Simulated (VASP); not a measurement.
# Ca3SbAsN (P1) in VASP: single point with PBE

Aim: the single point of Ca3SbAsN with PBE.

Program: VASP 6.6.1. These are calculated values, not measurements. Logs are shortened: lines on timing, memory, paths and dates and some standing lists are left out, and cuts for length are marked.

### 1 The cell of the first run

The typed cell holds 6 atoms: a = 5.067 Å, b = 5.142 Å, c = 5.022 Å, α = 88.41°, β = 91.89°, γ = 89.65°.

### 2 Single point, PBE

File INCAR:

```
SYSTEM = Ca3SbAsN
PREC = Accurate
ENCUT = 520
EDIFF = 1E-6
ISMEAR = -1
SIGMA = 0.024
LREAL = .False.
LASPH = .True.
NELM = 120
ALGO = Normal
ISIF = 2
LWAVE = .False.
LCHARG = .True.
GGA = PE
LELF = .True.
LVHAR = .True.
NBANDS = 32
NELECT = 44.0
GGA_COMPAT = .False.
```

File KPOINTS:

```
regular mesh
0
Gamma
  4 4 4
  0 0 0
```

File POSCAR:

```
Ca3SbAsN
1.0
    5.0658590000      0.0162410000     -0.0831620000
    0.0162410000      5.1416610000      0.0706020000
   -0.0831620000      0.0706020000      5.0204540000
Sb N Ca As
1 1 3 1
Direct
    0.5053400000      0.4953170000      0.5188410000
    0.0044780000      0.9869190000      0.0081150000
    0.0025350000      0.5235450000      0.5247560000
    0.5191770000      0.0201920000      0.4900760000
    0.5052420000      0.4944060000      0.9977940000
    0.9649600000      0.0081320000      0.6511330000
```

Potentials or basis: VASP PAW PBE potentials, release 64 (Sb, N, Ca_sv, As).

Run with:

```
$ cat potpaw_PBE.64/Sb/POTCAR potpaw_PBE.64/N/POTCAR potpaw_PBE.64/Ca_sv/POTCAR potpaw_PBE.64/As/POTCAR > POTCAR
$ mpirun -np 1 vasp_std > vasp.out
```

OUTCAR:

```text
SYSTEM = Ca3SbAsN
   PREC = Accurate
   ENCUT = 520
   EDIFF = 1E-6
   ISMEAR = -1
   LREAL = .False.
   LASPH = .True.
   NELM = 120
   ISIF = 2
   GGA = PE
   NELECT = 44.0

 ion  position               nearest neighbor table
   1  0.505  0.495  0.519-   5 2.41   4 2.45   3 2.52   3 2.55   5 2.62   4 2.70
   2  0.004  0.987  0.008-   6 1.80
   3  0.003  0.524  0.525-   1 2.52   1 2.55   6 2.60   6 2.72
   4  0.519  0.020  0.490-   6 2.37   1 2.45   1 2.70   6 2.95
   5  0.505  0.494  0.998-   1 2.41   1 2.62
   6  0.965  0.008  0.651-   2 1.80   4 2.37   3 2.60   3 2.72   4 2.95

  LATTYP: Found a triclinic cell.
 ALAT       =     5.0216390678
 B/A-ratio  =     1.4437485345
 C/A-ratio  =     1.7520270276
 COS(alpha) =     0.0016141221
 COS(beta)  =     0.5680165542
 COS(gamma) =     0.7156494943

  Lattice vectors:

 A1 = (   0.0831620000,  -0.0706020000,  -5.0204540000)
 A2 = (   5.1490210000,  -0.0543610000,  -5.1036160000)
 A3 = (  -4.9989380000,  -5.2285040000,  -5.0078940000)

Analysis of symmetry for initial positions (statically):
=====================================================================
 Subroutine PRICEL returns:
 Original cell was already a primitive cell.

 Routine SETGRP: Setting up the symmetry group for a
 triclinic supercell.

 Subroutine GETGRP returns: Found  1 space group operations
 (whereof  1 operations were pure point group operations)
 out of a pool of  2 trial point group operations.

The static configuration has the point symmetry C_1 .

Analysis of symmetry for dynamics (positions and initial velocities):
=====================================================================
 Subroutine PRICEL returns:
 Original cell was already a primitive cell.

 Routine SETGRP: Setting up the symmetry group for a
 triclinic supercell.

 Subroutine GETGRP returns: Found  1 space group operations
 (whereof  1 operations were pure point group operations)
 out of a pool of  2 trial point group operations.

The dynamic configuration has the point symmetry C_1 .

 Subroutine INISYM returns: Found  1 space group operations
 (whereof  1 operations are pure point group operations),
 and found     1 'primitive' translations

----------------------------------------------------------------------------------------

                                     Primitive cell

  volume of cell :     130.7051

  direct lattice vectors                    reciprocal lattice vectors
     5.065859000  0.016241000 -0.083162000     0.197455880 -0.000668747  0.003280190
     0.016241000  5.141661000  0.070602000    -0.000668747  0.194529508 -0.002746721
    -0.083162000  0.070602000  5.020454000     0.003280190 -0.002746721  0.199278135

  length of vectors
     5.066567585  5.142171356  5.021639068     0.197484256  0.194550048  0.199324056

  position of ions in fractional coordinates (direct lattice)
     0.505340000  0.495317000  0.518841000
     0.004478000  0.986919000  0.008115000
     0.002535000  0.523545000  0.524756000
     0.519177000  0.020192000  0.490076000
     0.505242000  0.494406000  0.997794000
     0.964960000  0.008132000  0.651133000

  ion indices of the primitive-cell ions
   primitive index   ion index
                 1           1
                 2           2
                 3           3
                 4           4
                 5           5
                 6           6

----------------------------------------------------------------------------------------

 KPOINTS: regular mesh

Automatic generation of k-mesh.
 Grid dimensions read from file:
 generate k-points for:    4    4    4

 Generating k-lattice:

  Cartesian coordinates                     Fractional coordinates (reciprocal lattice)
     0.049363970 -0.000167187  0.000820047     0.250000000  0.000000000  0.000000000
    -0.000167187  0.048632377 -0.000686680    -0.000000000  0.250000000  0.000000000
     0.000820047 -0.000686680  0.049819534     0.000000000  0.000000000  0.250000000

  Length of vectors
     0.049371064  0.048637512  0.049831014

  Shift w.r.t. Gamma in fractional coordinates (k-lattice)
     0.000000000  0.000000000  0.000000000

 Subroutine IBZKPT returns following result:
 ===========================================

 Found     36 irreducible k-points:

 Following reciprocal coordinates:
            Coordinates               Weight
  0.000000  0.000000  0.000000      1.000000
  0.250000 -0.000000 -0.000000      2.000000
  0.500000 -0.000000 -0.000000      1.000000
 -0.000000  0.250000  0.000000      2.000000
  0.250000  0.250000  0.000000      2.000000
  0.500000  0.250000  0.000000      2.000000
[... 16 lines left out ...]
  0.000000 -0.250000  0.250000      2.000000
  0.250000 -0.250000  0.250000      2.000000
 [... further k-points ...]
   k-points           NKPTS =     36   k-points in BZ     NKDIM =     36   number of bands    NBANDS=     32
   number of dos      NEDOS =    301   number of ions     NIONS =      6
   total plane-waves  NPLWV =  64000
   dimension x,y,z NGX =    40 NGY =   40 NGZ =   40
   dimension x,y,z NGXF=    80 NGYF=   80 NGZF=   80
   ions per type =               1   1   3   1
   NGX,Y,Z   is equivalent  to a cutoff of  13.12, 12.93, 13.24 a.u.
   NGXF,Y,Z  is equivalent  to a cutoff of  26.25, 25.86, 26.48 a.u.
 SYSTEM =  Ca3SbAsN
   PREC   = accura    normal or accurate (medium, high low for compatibility)
   ISTART =      0    job   : 0-new  1-cont  2-samecut
   ICHARG =      2    charge: 1-file 2-atom 10-const
   ISPIN  =      1    spin polarized calculation?
   LNONCOLLINEAR =      F non collinear calculations
   LSORBIT =      F    spin-orbit coupling
   LASPH  =      T    aspherical Exc in radial PAW
   ENCUT  =  520.0 eV  38.22 Ry    6.18 a.u.   9.42  9.56  9.34*2*pi/ulx,y,z
   NELM   =    120;   NELMIN=  2; NELMDL= -5     # of ELM steps
   EDIFF  = 0.1E-05   stopping-criterion for ELM
   LREAL  =      F    real-space projection
   EDIFFG = 0.1E-04   stopping-criterion for IOM
   NSW    =      0    number of steps for IOM
   IBRION =     -1    ionic relax: 0-MD 1-quasi-New 2-CG
   NFREE  =      0    steps in history (QN), initial steepest desc. (CG)
   ISIF   =      2    stress and relaxation
   ISYM   =      2    0-nonsym 1-usesym 2-fastsym
   POTIM  = 0.5000    time-step for ionic-motion
   TEBEG  =    0.0;   TEEND  =   0.0 temperature during run
   PSTRESS=    0.0 pullay stress
   NELECT =      44.0000    total number of electrons
   NUPDOWN=      -1.0000    fix difference up-down
   EMIN   =  10.00;   EMAX   =-10.00  energy-range for DOS
   EFERMI =   0.00;   METHOD = LEGACY
   ISMEAR =    -1;   SIGMA  =   0.02  broadening in eV -4-tet -1-fermi 0-gaus
   EFERMI_NEDOS =   21; number of points for ismear=-14 and -15
   IALGO  =     38    algorithm
   IMIX   =      4    mixing-type and parameters
     AMIX     =   0.40;   BMIX     =  1.00
     AMIX_MAG =   1.60;   BMIX_MAG =  1.00
  volume/ion in A,a.u.               =      21.78       147.01
  Fermi-wavevector in a.u.,A,eV,Ry     =   1.138837  2.152090 17.646071  1.296950
  Thomas-Fermi vector in A             =   2.275541
   LORBIT       =      0    0 simple, 1 ext, 2 COOP (PROOUT), +10 PAW based schemes
   GGA     = PE    functional components
   LHFCALC =     F    Hartree Fock is set to
   AEXX    =    0.0000 exact exchange contribution
   IVDW    =     0    specifies the selected vdW correction
   LEPSILON=     F    determine dielectric tensor
   LRPA    =     F    only Hartree local field effects (RPA)
 non-spin polarized calculation
  energy-cutoff  :      520.00
  volume of cell :      130.71
 maximum number of plane-waves:      3541
 NGX is ok and might be reduce to    40
   NGX = 19   NGY = 19   NGZ = 19

 number of electron      43.9999998 magnetization

 Free energy of the ion-electron system (eV)
  ---------------------------------------------------
  ext. energy  EPLUGINS =         0.00000000
  ---------------------------------------------------
  free energy    TOTEN  =       -21.83429102 eV

  energy without entropy =      -21.82437034  energy(sigma->0) =      -21.82933068

 E-fermi :   4.9073     XC(G=0):  -9.2680

 val. band max:        4.8788464685   @ k =   0.0000  -0.2500   0.2500
 cond. band min:       4.9096195655   @ k =   0.5000   0.5000   0.0000
 fundamental gap:      0.0307730970
 Fermi energy:         4.9072854178

 k-point     1 :       0.0000    0.0000    0.0000
  band No.  band energies     occupation
      1     -36.2663      2.00000
      2     -35.1379      2.00000
      3     -35.0467      2.00000
      4     -17.6449      2.00000
      5     -17.3446      2.00000
      6     -17.3422      2.00000
[... 24 lines left out ...]
     31       9.1982      0.00000
     32       9.7135      0.00000

 k-point     2 :       0.2500   -0.0000   -0.0000
  band No.  band energies     occupation
      1     -36.2660      2.00000
      2     -35.1349      2.00000
      3     -35.0516      2.00000
      4     -17.6426      2.00000
      5     -17.3413      2.00000
      6     -17.3393      2.00000
[... 24 lines left out ...]
     31       9.0423      0.00000
     32       9.4191      0.00000

 k-point     3 :       0.5000   -0.0000   -0.0000
  band No.  band energies     occupation
      1     -36.2658      2.00000
      2     -35.1316      2.00000
      3     -35.0569      2.00000
      4     -17.6402      2.00000
      5     -17.3404      2.00000
      6     -17.3340      2.00000
[... 24 lines left out ...]
     31       8.8598      0.00000
     32       9.1202      0.00000

 k-point     4 :      -0.0000    0.2500    0.0000
  band No.  band energies     occupation
      1     -36.2661      2.00000
      2     -35.1363      2.00000
      3     -35.0498      2.00000
      4     -17.6413      2.00000
      5     -17.3437      2.00000
      6     -17.3374      2.00000
[... 654 lines left out ...]
     31       8.7290      0.00000
     32       9.1918      0.00000

 k-point    23 :       0.0000   -0.2500    0.2500
  band No.  band energies     occupation
      1     -36.2679      2.00000
      2     -35.1365      2.00000
      3     -35.0500      2.00000
      4     -17.6447      2.00000
      5     -17.3343      2.00000
      6     -17.3324      2.00000
[... 24 lines left out ...]
     31       8.8221      0.00000
     32       9.3681      0.00000

 k-point    24 :       0.2500   -0.2500    0.2500
  band No.  band energies     occupation
      1     -36.2677      2.00000
      2     -35.1347      2.00000
      3     -35.0536      2.00000
      4     -17.6552      2.00000
      5     -17.3338      2.00000
      6     -17.3315      2.00000
[... 24 lines left out ...]
     31       8.7808      0.00000
     32       8.9946      0.00000

 [... further k-points ...]
[... 5 lines left out ...]
  --------------------------------------------------------------------------------------
  -------------------------------------------------------------------------------------
  Total       21.6106339     17.4124422     19.3760215     -0.3442213      1.1268281      2.8589835
  in kB      264.9022209    213.4409677    237.5104387     -4.2194495     13.8126106     35.0452970
  external PRESSURE =     238.6178758 kB  Pullay stress =       0.0000000 kB

 VOLUME and BASIS-vectors are now :
 -----------------------------------------------------------------------------
  energy-cutoff  :      520.00
  volume of cell :      130.71
      direct lattice vectors                 reciprocal lattice vectors
     5.065859000  0.016241000 -0.083162000     0.197455880 -0.000668747  0.003280190
     0.016241000  5.141661000  0.070602000    -0.000668747  0.194529508 -0.002746721
    -0.083162000  0.070602000  5.020454000     0.003280190 -0.002746721  0.199278135

 POSITION                                       TOTAL-FORCE (eV/Angst)
 -----------------------------------------------------------------------------------
      2.52488      2.59159      2.59776        -0.464693      2.301403     -2.562256
      0.03804      5.07505      0.11005        -0.046847     -0.132095      0.561044
     -0.02229      2.72898      2.67127         0.618613     -0.162158     -0.933356
      2.58965      0.14685      2.41865        -3.629569     -2.871549     -2.138752
      2.48454      2.62072      5.00227        -0.054839      0.284646      2.983361
      4.83433      0.10346      3.18931         3.577335      0.579753      2.089960
 -----------------------------------------------------------------------------------
    total drift:                                0.000272      0.000260     -0.000355

  FREE ENERGIE OF THE ION-ELECTRON SYSTEM (eV)
  ---------------------------------------------------
  free  energy   TOTEN  =       -21.8342910201 eV

  energy  without entropy=      -21.8243703356  energy(sigma->0) =      -21.82933068
```

It took 2.6 min on 1 thread of Intel Xeon (Emerald Rapids), shared host; peak memory 0.34 GiB.

What came out:

```yaml
Free_energy: -21.8343 eV
Largest_force: 5.098 eV/Å
```

Forces in eV/Å, atoms in the order of the input:
```
Sb  -0.465  2.301 -2.562
N   -0.047 -0.132  0.561
Ca   0.619 -0.162 -0.933
Ca  -3.630 -2.872 -2.139
Ca  -0.055  0.285  2.983
As   3.577  0.580  2.090
```

Caveat: the cell carries a net charge on a neutralising background, which shifts energy and pressure; the cell is charged against a uniform background, so pressure and absolute levels hang on convention; spin-orbit coupling is left out, which moves the levels of the heavy elements; forces of over 1 eV/Å act on the atoms, so gaps and moduli don't describe the material at rest.
